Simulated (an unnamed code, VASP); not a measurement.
## C in VASP and in the unnamed code

```
C
1.0
     0.00000    2.33734    3.24679
     1.17797    0.00000    3.24679
     1.17797    2.33734    0.00000
C
2
Direct
  0.16670 0.83330 0.16670
  0.83330 0.16670 0.83330
```

Change from the starting cell: volume 8.939 Å^3 an atom, stretch along b over the lengths across it, relative to the relaxed cell 1.1462.

Alike in both runs: task single point; functional PBE; dispersion D3(BJ); k mesh 18 × 18 × 18; occupations gaussian, width 0.03 eV; no spin polarisation.

|  | VASP | unnamed code |
| --- | --- | --- |
| version | VASP 6.6.1 | unnamed code |
| potentials or method | VASP PAW PBE potentials, release 64 (C) | scalar-relativistic, plane waves, PAW |
| plane-wave cutoff (eV) | 520 | 520 |
| valence electrons in the cell | 8 | 8 |

VASP gave:

| Item | Value |
| --- | --- |
| gap on the k mesh at the Fermi level (eV) | 0.28 |
| least direct gap on the mesh (eV) | 0.55 |
| pressure (GPa) | -12.9 |
| traceless stress, the component that is largest in VASP (GPa) | -65.25 |
| rms of the force components (eV/Å) | 0.181 |

Which values does the unnamed code return?

gap on the k mesh at the Fermi level (eV): 0.28; least direct gap on the mesh (eV): 0.55; pressure (GPa): -13.3; traceless stress, the component that is largest in VASP (GPa): -65.31; rms of the force components (eV/Å): 0.161.

Atom by atom the forces differ by 0.020 eV/Å (rms over components).

Run times:

|  | VASP | unnamed code |
| --- | --- | --- |
| wall time | not given | 4.2 s |
| run on | 1 core | 1 thread |
| processor | Intel Xeon Platinum 8259CL (Skylake/Cascade Lake) | AMD EPYC 9R45 (Zen 5) |
| launch command | `mpirun -np 1 vasp_std > vasp.out` | `dft run input.yaml --threads 1 --pin off --max-ram 2048MiB --backend cpu --events-out ev --progress --plain --runs-dir out` |

Each run was timed once on a host shared with other jobs, which can slow it. A time includes anything else that the run computed. The unnamed code was a development build. These times show the scale of the cost.
